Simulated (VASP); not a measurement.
Set up this calculation in VASP 6.6.1, as the native input.

```yaml
Task: single point
Functional: PBEsol
Potentials_or_basis: VASP PAW PBE potentials, release 64 (Sn_d, Co)
Cutoff: 520 eV
k_mesh: 10 × 10 × 10
Occupations: gaussian, width 0.1 eV
Spin: collinear spin, ferromagnetic start
Starting_moments: "[0.0, 0.0, 0.0, 2.0] μB"
Dipole_correction: no
Further_INCAR_settings: ALGO = Normal; EDIFF = 1e-06; NBANDS = 38
```

The structure of CoSn3 lies in POSCAR:

```
CoSn3
1.0
    4.3976643260      0.0000000000      0.0000000000
    0.0000000000      4.3976643260      0.0000000000
    0.0000000000      0.0000000000      4.3976643260
Sn Co
3 1
Direct
    0.0000000000      0.5000000000      0.5000000000
    0.5000000000      0.0000000000      0.5000000000
    0.5000000000      0.5000000000      0.0000000000
    0.0000000000      0.0000000000      0.0000000000
```

These files were run (other wordings do the same):

INCAR

```
PREC     = Accurate       # precision mode
ENCUT    = 520            # plane-wave cutoff, eV
EDIFF    = 1E-6           # SCF threshold, eV
ISMEAR   = 0              # smearing method
SIGMA    = 0.1            # smearing width, eV
LREAL    = False          # projectors in reciprocal space
LASPH    = True           # aspherical terms in the spheres
NELM     = 150            # most SCF steps
ALGO     = Normal         # electronic algorithm
ISIF     = 2              # what is computed and relaxed
LWAVE    = False          # write WAVECAR
LCHARG   = False          # write CHGCAR
ISPIN    = 2              # spin polarisation
MAGMOM   = 0 0 0 2        # initial moments
LORBIT   = 11             # projections on sites
LMAXMIX  = 4              # l up to which the mixer works
GGA      = PS             # functional
NBANDS   = 38             # bands
```

KPOINTS

```
Automatic mesh
0
Gamma
  10 10 10
```

Potentials or basis: VASP PAW PBE potentials, release 64 (Sn_d, Co).

Run with:

```bash
$ cat potpaw_PBE.64/Sn_d/POTCAR potpaw_PBE.64/Co/POTCAR > POTCAR
$ mpirun -np 1 vasp_std > vasp.out
```

It gave:

| Property | Result |
| --- | --- |
| Pressure | 0.0 GPa |
| Net moment | 1.25 μB per cell |
| Site moments | Sn -0.00; Co +1.29 μB |
| Valence electrons inside the program's atomic spheres | Sn 12.27; Co 7.88 |

Caveat: the PAW data sets were made with another functional, which shifts forces and pressure a little.

It took 4.6 min on 1 thread of Intel Xeon 8481C, with other jobs on the host, peak memory 0.41 GiB.
